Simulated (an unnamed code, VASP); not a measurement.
## ZnS in VASP and in the unnamed code

```
Zn S
1.0
     0.00122    2.69293    2.69460
     2.69602    0.00021    2.69561
     2.69599    2.69391    0.00024
Zn S
1 1
Direct
  0.99960 0.00006 0.00016
  0.75040 0.74994 0.74984
```

Change from the starting cell: all S atoms moved 0.5 Å in one direction; relaxed back.

Alike in both runs: functional r2SCAN; k mesh 8 × 8 × 8; occupations gaussian, width 0.05 eV; no spin polarisation.

The unnamed code relaxed the structure, and its values are those at the end. VASP's run is a single point on that final structure, the one shown.

```csv
,VASP,unnamed code
version,VASP 6.6.1,unnamed code
potentials or method,"VASP PAW PBE potentials, release 64 (Zn, S)","scalar-relativistic, plane waves, PAW"
plane-wave cutoff (eV),520,500
valence electrons in the cell,18,18
```

```tsv
	VASP	unnamed code	unnamed code less VASP
gap on the k mesh at the Fermi level (eV)	2.71	2.70	-0.010
least direct gap on the mesh (eV)	2.71	2.70	-0.010
pressure (GPa)	0.0	0.0	-0.03
rms of the force components (eV/Å)	0.006	0.006	+0.0008
```

VASP's potentials were made for PBE, not for r2SCAN.

How long it took:

- unnamed code: 97 s of wall time on 2 threads of an Intel Xeon Platinum 8259CL (Skylake/Cascade Lake), started by `dft run input.yaml --threads 2 --pin off --max-ram 5120MiB --backend cpu --events-out ev --progress --plain --runs-dir out`.

Each time is that of a single run on a shared host, so it is rough. The unnamed code's time covers its whole relaxation, of 5 steps. The unnamed code was a development build.
